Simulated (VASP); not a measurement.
# C (R3m) in VASP: single point with LDA

Aim: the single point of C with LDA.

All numbers are computed with VASP 6.6.1; they aren't measurements. Logs are shortened: lines on timing, memory, paths and dates and some standing lists are left out, and cuts for length are marked.

## Step 1: The cell of the first run

It takes space group R3m (No. 160, trigonal). The conventional cell has a = 2.491 Å, b = 2.491 Å, c = 35.262 Å, α = 90.00°, β = 90.00°, γ = 120.00°. C (site symmetry 3m) has 4 C at 1.53 Å within 2.0 Å. C (site symmetry 3m) has 4 C at 1.53 Å within 2.0 Å. Within 2.0 Å of C (site symmetry 3m) lie 3 C at 1.53 Å. C (site symmetry 3m) has 4 C at 1.53 Å within 2.0 Å. Within 2.0 Å of C (site symmetry 3m) lie 3 C at 1.53 Å. C (site symmetry 3m) has 4 C at 1.53 Å within 2.0 Å. Within 2.0 Å of C (site symmetry 3m) lie 4 C at 1.53 to 1.55 Å. C (site symmetry 3m) has 4 C at 1.53 to 1.55 Å within 2.0 Å.

## Step 2: Single point, LDA (the distance across one plane changed)

Contents of INCAR:

```
SYSTEM = C
ALGO = Normal
EDIFF = 1E-6
ENCUT = 1300
GGA = CA
GGA_COMPAT = .False.
ISIF = 2
ISMEAR = 0
ISYM = 0
LASPH = .True.
LCHARG = .False.
LREAL = .False.
LWAVE = .False.
NBANDS = 31
NELM = 120
PREC = Accurate
SIGMA = 0.05
```

Contents of KPOINTS:

```
k-points
0
Gamma
  10 10 3
  0 0 0
```

Contents of POSCAR:

```
C
1.0
   -2.4912907516      0.0000000000      0.0000000000
   -1.2456453758     -2.1575210791      0.0000000000
    1.2456453758      0.7191736930     11.7538776052
C
10
Direct
   -0.0038466965     -0.0038466965      0.5878599105
    0.9528507597      0.9528507597      0.4579522790
    0.0693262187      0.0693262187      0.8073786560
    0.8796778445      0.8796778445      0.2384335335
    0.1551966243      0.1551966243      0.0649898730
    0.8363465920      0.8363465920      0.1084397761
    0.3440664967      0.3440664967      0.6315994900
    0.6049375665      0.6049375665      0.4142126995
    0.3880845572      0.3880845572      0.7636536717
    0.5609195059      0.5609195059      0.2821585178
```

Potentials or basis: VASP PAW LDA potentials, release 64 (C_h).

On the command line:

```console
$ cat potpaw_LDA.64/C_h/POTCAR > POTCAR
$ mpirun -np 1 vasp_std > vasp.out
```

OUTCAR:

```text
SYSTEM = C
   EDIFF = 1E-6
   ENCUT = 1300
   GGA = CA
   ISIF = 2
   ISMEAR = 0
   ISYM = 0
   LASPH = .True.
   LREAL = .False.
   NELM = 120
   PREC = Accurate

 ion  position               nearest neighbor table
   1  0.996  0.996  0.588-
   2  0.953  0.953  0.458-
   3  0.069  0.069  0.807-
   4  0.880  0.880  0.238-
   5  0.155  0.155  0.065-
   6  0.836  0.836  0.108-
   7  0.344  0.344  0.632-
   8  0.605  0.605  0.414-
   9  0.388  0.388  0.764-
  10  0.561  0.561  0.282-

IMPORTANT INFORMATION: All symmetrisations will be switched off!
NOSYMM: (Re-)initialisation of all symmetry stuff for point group C_1.

----------------------------------------------------------------------------------------

                                     Primitive cell

  volume of cell :      63.1772

  direct lattice vectors                    reciprocal lattice vectors
    -2.491290752  0.000000000  0.000000000    -0.401398351  0.231747446  0.028359435
    -1.245645376 -2.157521079  0.000000000     0.000000000 -0.463494892  0.028359435
     1.245645376  0.719173693 11.753877605     0.000000000  0.000000000  0.085078306

  length of vectors
     2.491290752  2.491290752 11.841557413     0.464361683  0.464361683  0.085078306

  position of ions in fractional coordinates (direct lattice)
     0.996153304  0.996153304  0.587859911
     0.952850760  0.952850760  0.457952279
     0.069326219  0.069326219  0.807378656
     0.879677845  0.879677845  0.238433534
     0.155196624  0.155196624  0.064989873
     0.836346592  0.836346592  0.108439776
     0.344066497  0.344066497  0.631599490
     0.604937566  0.604937566  0.414212699
     0.388084557  0.388084557  0.763653672
     0.560919506  0.560919506  0.282158518

  ion indices of the primitive-cell ions
   primitive index   ion index
                 1           1
                 2           2
                 3           3
                 4           4
                 5           5
                 6           6
                 7           7
                 8           8
                 9           9
                10          10

[... 96 lines left out ...]
   NSW    =      0    number of steps for IOM
   IBRION =     -1    ionic relax: 0-MD 1-quasi-New 2-CG
   NFREE  =      0    steps in history (QN), initial steepest desc. (CG)
   ISIF   =      2    stress and relaxation
   ISYM   =      0    0-nonsym 1-usesym 2-fastsym
   POTIM  = 0.5000    time-step for ionic-motion
   TEBEG  =    0.0;   TEEND  =   0.0 temperature during run
   PSTRESS=    0.0 pullay stress
   NELECT =      40.0000    total number of electrons
   NUPDOWN=      -1.0000    fix difference up-down
   EMIN   =  10.00;   EMAX   =-10.00  energy-range for DOS
   EFERMI =   0.00;   METHOD = LEGACY
   ISMEAR =     0;   SIGMA  =   0.05  broadening in eV -4-tet -1-fermi 0-gaus
   EFERMI_NEDOS =   21; number of points for ismear=-14 and -15
   IALGO  =     38    algorithm
   IMIX   =      4    mixing-type and parameters
     AMIX     =   0.40;   BMIX     =  1.00
     AMIX_MAG =   1.60;   BMIX_MAG =  1.00
  volume/ion in A,a.u.               =       6.32        42.63
  Fermi-wavevector in a.u.,A,eV,Ry     =   1.405750  2.656481 26.886905  1.976132
  Thomas-Fermi vector in A             =   2.528179
   LORBIT       =      0    0 simple, 1 ext, 2 COOP (PROOUT), +10 PAW based schemes
   GGA     = CA    functional components
   LHFCALC =     F    Hartree Fock is set to
   AEXX    =    0.0000 exact exchange contribution
   IVDW    =     0    specifies the selected vdW correction
   LEPSILON=     F    determine dielectric tensor
   LRPA    =     F    only Hartree local field effects (RPA)
 non-spin polarized calculation
 Gauss-broadening in eV      SIGMA  =   0.05
  energy-cutoff  :     1300.00
  volume of cell :       63.18
 maximum number of plane-waves:      6789
 NGX is ok and might be reduce to    30

 number of electron      40.0000000 magnetization

 Free energy of the ion-electron system (eV)
  ---------------------------------------------------
  ext. energy  EPLUGINS =         0.00000000
  ---------------------------------------------------
  free energy    TOTEN  =       -97.04036222 eV

  energy without entropy =      -97.04036222  energy(sigma->0) =      -97.04036222

 E-fermi :   9.4813     XC(G=0): -12.8932

 val. band max:        9.2714529923   @ k =   0.0000   0.0000   0.0000
 cond. band min:       9.6891437445   @ k =   0.0000   0.5000   0.0000
 fundamental gap:      0.4176907522
 Fermi energy:         9.4813089395

 k-point     1 :       0.0000    0.0000    0.0000
  band No.  band energies     occupation
      1     -12.6759      2.00000
      2     -11.7829      2.00000
      3     -10.4949      2.00000
      4      -8.7970      2.00000
      5      -7.3976      2.00000
      6      -3.3549      2.00000
[... 805 lines left out ...]
     30      19.9796      0.00000
     31      20.5306      0.00000

 [... further k-points ...]

------------------------ aborting loop because EDIFF is reached ----------------------------------------

  FORCE on cell =-STRESS in cart. coord.  units (eV):
  Direction    XX          YY          ZZ          XY          YZ          ZX
  --------------------------------------------------------------------------------------
  -------------------------------------------------------------------------------------
  Total       -0.6128865     -0.6127640     -6.8987095     -0.0001095      0.0014980      0.0025936
  in kB      -15.5428262    -15.5397198   -174.9515560     -0.0027779      0.0379893      0.0657737
  external PRESSURE =     -68.6780340 kB  Pullay stress =       0.0000000 kB

 VOLUME and BASIS-vectors are now :
 -----------------------------------------------------------------------------
  energy-cutoff  :     1300.00
  volume of cell :       63.18
      direct lattice vectors                 reciprocal lattice vectors
    -2.491290752  0.000000000  0.000000000    -0.401398351  0.231747446  0.028359435
    -1.245645376 -2.157521079  0.000000000     0.000000000 -0.463494892  0.028359435
     1.245645376  0.719173693 11.753877605     0.000000000  0.000000000  0.085078306

 POSITION                                       TOTAL-FORCE (eV/Angst)
 -----------------------------------------------------------------------------------
     -2.99030     -1.72645      6.90963        -0.000593     -0.000343      0.228424
     -2.99030     -1.72645      5.38272         0.000637      0.000369     -0.102967
      0.74664      0.43107      9.48983         0.000293      0.000170     -1.561307
     -2.99030     -1.72645      2.80252        -0.000521     -0.000301      0.641612
     -0.49901     -0.28810      0.76388        -0.000124     -0.000073      1.727561
     -2.99030     -1.72645      1.27459         0.000188      0.000109     -3.982809
     -0.49901     -0.28810      7.42374         0.000539      0.000310     -0.659093
     -1.74465     -1.00727      4.86861        -0.000573     -0.000332      0.091227
     -0.49901     -0.28810      8.97589        -0.000424     -0.000243      3.824094
     -1.74465     -1.00727      3.31646         0.000579      0.000334     -0.206742
 -----------------------------------------------------------------------------------
    total drift:                                0.000026      0.000017      0.000135

  FREE ENERGIE OF THE ION-ELECTRON SYSTEM (eV)
  ---------------------------------------------------
  free  energy   TOTEN  =       -97.0403622214 eV

  energy  without entropy=      -97.0403622214  energy(sigma->0) =      -97.04036222
```

OSZICAR:

```text
N       E                     dE             d eps       ncg     rms          rms(c)
DAV:   1     0.221460343634E+03    0.22146E+03   -0.36794E+04  9424   0.259E+03
DAV:   2    -0.786589909926E+02   -0.30012E+03   -0.28585E+03 11867   0.356E+02
DAV:   3    -0.100366300787E+03   -0.21707E+02   -0.21423E+02 11885   0.872E+01
DAV:   4    -0.100885130021E+03   -0.51883E+00   -0.51681E+00 13777   0.130E+01
DAV:   5    -0.100895599285E+03   -0.10469E-01   -0.10462E-01 12774   0.191E+00    0.110E+01
DAV:   6    -0.980082741051E+02    0.28873E+01   -0.22316E+00 12299   0.733E+00    0.585E+00
DAV:   7    -0.970398645011E+02    0.96841E+00   -0.22446E+00 12468   0.746E+00    0.883E-01
DAV:   8    -0.970473708436E+02   -0.75063E-02   -0.16674E-01 13197   0.191E+00    0.766E-01
DAV:   9    -0.970413046908E+02    0.60662E-02   -0.11653E-01 13625   0.997E-01    0.347E-01
DAV:  10    -0.970403209149E+02    0.98378E-03   -0.81829E-03 11819   0.432E-01    0.390E-02
DAV:  11    -0.970403628233E+02   -0.41908E-04   -0.59221E-04 12456   0.156E-01    0.213E-02
DAV:  12    -0.970403610676E+02    0.17557E-05   -0.38247E-05 14019   0.415E-02    0.102E-02
DAV:  13    -0.970403622213E+02   -0.11537E-05   -0.82344E-06 12090   0.184E-02    0.371E-03
DAV:  14    -0.970403622214E+02   -0.13597E-09   -0.61828E-07  7876   0.557E-03
   1 F= -.97040362E+02 E0= -.97040362E+02  d E =-.866636E-11
```

stdout:

```text
POSCAR found type information on POSCAR C
 POSCAR found :  1 types and      10 ions
 scaLAPACK will be used
 LDA part: xc-table for (Slater(with rela. corr.)+CA(PZ))
 , standard interpolation
 -----------------------------------------------------------------------------
|                                                                             |
|           W    W    AA    RRRRR   N    N  II  N    N   GGGG   !!!           |
|           W    W   A  A   R    R  NN   N  II  NN   N  G    G  !!!           |
|           W    W  A    A  R    R  N N  N  II  N N  N  G       !!!           |
|           W WW W  AAAAAA  RRRRR   N  N N  II  N  N N  G  GGG   !            |
|           WW  WW  A    A  R   R   N   NN  II  N   NN  G    G                |
|           W    W  A    A  R    R  N    N  II  N    N   GGGG   !!!           |
|                                                                             |
|     Your reciprocal lattice and k-lattice belong to different lattice       |
|     classes:                                                                |
|                                                                             |
|        The reciprocal lattice is rhombohedral (trigonal),                   |
|        whereas your k-lattice is base-centered monoclinic.                  |
|                                                                             |
|     Results are often still useful ...                                      |
|                                                                             |
 -----------------------------------------------------------------------------

 POSCAR, INCAR and KPOINTS ok, starting setup
 FFT: planning ... GRIDC
 FFT: planning ... GRID_SOFT
 FFT: planning ... GRID
 WAVECAR not read
 entering main loop
```

Wall time 9.5 min (1 thread of Intel Xeon 6975P-C (Granite Rapids), shared host); peak memory 0.81 GiB.

Results:

```
Free energy   : -97.0404 eV
Pressure      : -6.9 GPa
Largest force : 3.983 eV/Å
```

Forces in eV/Å, atoms in the order of the input:
```
C   -0.001  0.000  0.228
C    0.001  0.000 -0.103
C    0.000  0.000 -1.561
C   -0.001  0.000  0.642
C    0.000  0.000  1.728
C    0.000  0.000 -3.983
C    0.001  0.000 -0.659
C   -0.001  0.000  0.091
C    0.000  0.000  3.824
C    0.001  0.000 -0.207
```

Caveat: the cell differs from its parent crystal (the distance across one plane changed); the stress differs along the axes, from -17 to -2 GPa; forces of over 1 eV/Å act on the atoms, so gaps and moduli don't describe the material at rest.
